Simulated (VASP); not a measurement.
# BiB: single point with r2SCAN

BiB:

```
B Bi
1.0
     0.00000    5.25367    5.25367
     5.25367    0.00000    5.25367
     5.25367    5.25367    0.00000
B Bi
8 8
Direct
  0.02173 0.99710 0.00611
  0.97971 0.03589 0.47205
  0.98431 0.53468 0.00133
  0.96367 0.50828 0.54131
  0.48419 0.00303 0.00238
  0.52745 0.94585 0.49443
  0.46388 0.49156 0.02158
  0.48239 0.44729 0.54071
  0.24286 0.24949 0.25590
  0.25296 0.24672 0.74829
  0.25563 0.74586 0.24831
  0.24390 0.75108 0.74523
  0.75171 0.25561 0.24753
  0.74987 0.25128 0.75078
  0.75874 0.74403 0.25710
  0.74913 0.75782 0.74273
```

```yaml
Program: VASP 6.6.1
Task: single point
Functional: r2SCAN
Potentials_or_basis: VASP PAW PBE potentials, release 64 (B, Bi_d)
Cutoff: 520 eV
k_mesh: 2 × 2 × 2
Occupations: fermi-dirac, width 0.069 eV
Spin: no spin polarisation
```

| Property | Result |
| --- | --- |
| Pressure | 3.7 GPa |
| Largest force | 1.511 eV/Å |
| Band gap on the k mesh | zero (bands 72 and 73 overlap by 1.35 eV) |

Forces in eV/Å, atoms in the order of the input:
```
B   -0.112 -0.288  0.139
B   -0.160  0.852 -0.004
B   -0.143  0.273 -0.159
B   -0.989  0.047  0.436
B   -0.166  0.135  0.371
B    0.984 -0.304  0.344
B   -0.302 -0.046  0.518
B    0.136 -0.072  1.503
Bi  -0.171 -0.109 -0.276
Bi   0.177 -0.081 -1.333
Bi   0.310 -0.080 -0.469
Bi  -0.095  0.446 -0.159
Bi  -0.192 -0.522 -0.318
Bi   0.447 -0.190 -0.597
Bi  -0.591 -0.001  0.061
Bi   0.868 -0.061 -0.056
```

Stress tensor (GPa, compression positive):
```
3.20 0.41 0.16
0.41 4.08 0.22
0.16 0.22 3.71
```

Levels at points of the mesh, in eV from the Fermi level:
```tsv
k point	band 70	band 71	band 72	band 73	band 74	band 75
(0.00, 0.00, 0.00)	0.79	0.86	0.94	0.96	1.09	1.15
(0.50, 0.00, 0.00)	-0.57	-0.55	-0.48	-0.35	-0.18	-0.01
(0.00, 0.50, 0.00)	-0.62	-0.48	-0.46	-0.33	-0.28	0.03
(0.00, 0.00, 0.50)	-0.66	-0.55	-0.49	-0.41	-0.30	0.30
(0.50, 0.50, 0.50)	-0.64	-0.57	-0.50	-0.37	-0.22	0.17
(0.50, 0.50, 0.00)	-0.33	-0.10	0.02	0.38	0.52	1.13
(0.00, 0.50, 0.50)	-0.36	-0.15	0.18	0.43	0.57	1.05
(0.50, 0.00, 0.50)	-0.23	0.11	0.18	0.33	0.65	1.22
```

Run time: 17 min on 1 thread of Intel(R) Xeon(R) Platinum 8259CL CPU @ 2.50GHz (Skylake/Cascade Lake), with other jobs on the host, peak memory 0.51 GiB.

Caveat: the k points lie up to 0.52 Å⁻¹ apart, too coarse for converged energies and pressures of a metal; the atoms stand as in a frame of molecular dynamics; the structure was generated, so it needn't be the stable form of BiB; the PAW data sets were made with another functional, which shifts forces and pressure a little; spin-orbit coupling is left out, which moves the levels of the heavy elements.
